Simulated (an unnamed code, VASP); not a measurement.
**NbAs: VASP beside the unnamed code**

```xyz
2
Lattice="2.1159 1.2216 3.1410 -2.1159 1.2216 3.1410 0.0000 -2.4433 3.1410" Properties=species:S:1:pos:R:3 pbc="T T T"
Nb    0.0000    0.0000    4.7115
As    0.0000    0.0000    0.0000
```

Alike in both runs: task relaxation of cell and atoms; functional PBE; k mesh 6 × 6 × 6; occupations gaussian, width 0.2 eV; no spin polarisation.

|  | VASP | unnamed code |
| --- | --- | --- |
| version | VASP 6.6.1 | unnamed code |
| potentials or method | VASP PAW PBE potentials, release 64 (Nb_sv, As_d), cutoff 520 eV | scalar-relativistic, plane waves, PAW |
| valence electrons in the cell | 28 | 28 |

The unnamed code gave:

```
gap on the k mesh at the Fermi level, each at its own relaxed structure (eV)  : none
relaxed volume (Å³/atom)                                                      : 18.39
relaxed length of the cell vector where the two differ most in proportion (Å) : 3.681
```

Problem. What did VASP give for the same quantities?

Solution. gap on the k mesh at the Fermi level, each at its own relaxed structure (eV): none; relaxed volume (Å³/atom): 18.35; relaxed length of the cell vector where the two differ most in proportion (Å): 3.761.

A gap of «none» marks a metal or a gap that the smearing closes.

Noted on VASP's run: the volume moved by over 15 %; too few bands were computed for a metal, which touches its energy and stress.

How long it took:

- unnamed code: 3.4 s of wall time on 1 thread of an AMD EPYC 9R45 (Zen 5), started by `dft run input.yaml --threads 1 --pin off --max-ram 2560MiB --backend cpu --events-out ev --progress --plain --runs-dir out`.

Each time is that of a single run on a shared host, so it is rough. The unnamed code's time covers its whole relaxation, of 5 steps. The unnamed code was a development build. These times show the scale of the cost.
